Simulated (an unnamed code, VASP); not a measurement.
VN in VASP and in the unnamed code

```xyz
2
Lattice="0.0000 2.1717 2.1717 2.1717 0.0000 2.1717 2.1717 2.1717 0.0000" Properties=species:S:1:pos:R:3 pbc="T T T"
V     0.0000    0.0000    0.0000
N     2.1717    2.1717    2.1717
```

Alike in both runs: task relaxation of cell and atoms; functional PBE; k mesh 7 × 7 × 7; collinear spin; Hubbard terms V d U = 1.92 eV.

|  | VASP | unnamed code |
| --- | --- | --- |
| version | VASP 6.6.1 | unnamed code |
| potentials or method | VASP PAW PBE potentials, release 64 (V_sv, N), cutoff 600 eV | PAW plane waves |
| occupations | fermi-dirac, width 0.1 eV | fermi-dirac |
| valence electrons in the cell | 18 | 18 |

```csv
,VASP,unnamed code,unnamed code less VASP
"gap on the k mesh at the Fermi level, each at its own relaxed structure (eV)",none,none,-
net moment per atom (μB),0.69,0.84,+0.153
size of the moment on the site where the two differ most (μB),1.35,1.39,+0.042
relaxed volume (Å³/atom),9.20,9.30,+0.093
relaxed cell length with the largest relative difference (Å),2.964,2.974,+0.0099
```

The net moments are unlike, so the other rows may belong to different states. Site moments also hang on the region over which each program counts them. The programs project onto different local orbitals, so the same U acts differently, and such runs can settle in different states. A gap of «none» marks a metal or a gap that the smearing closes. The unnamed code's warnings: end state compared, filled band counts differ across k points.

How long it took:

|  | VASP | unnamed code |
| --- | --- | --- |
| wall time | not given | 21 s |
| run on | 1 core | 1 thread |
| processor | Intel Xeon Platinum 8175M (Skylake/Cascade Lake) | Intel Xeon Platinum 8559C (Emerald Rapids) |
| launch command | `mpirun -np 1 vasp_std > vasp.out` | `dft run input.yaml --threads 1 --pin off --max-ram 2560MiB --backend cpu --events-out ev --progress --plain --runs-dir out` |

Each time is that of a single run on a host shared with other jobs, which can slow it. The unnamed code's time covers its whole relaxation, of 9 steps. The unnamed code was a development build.
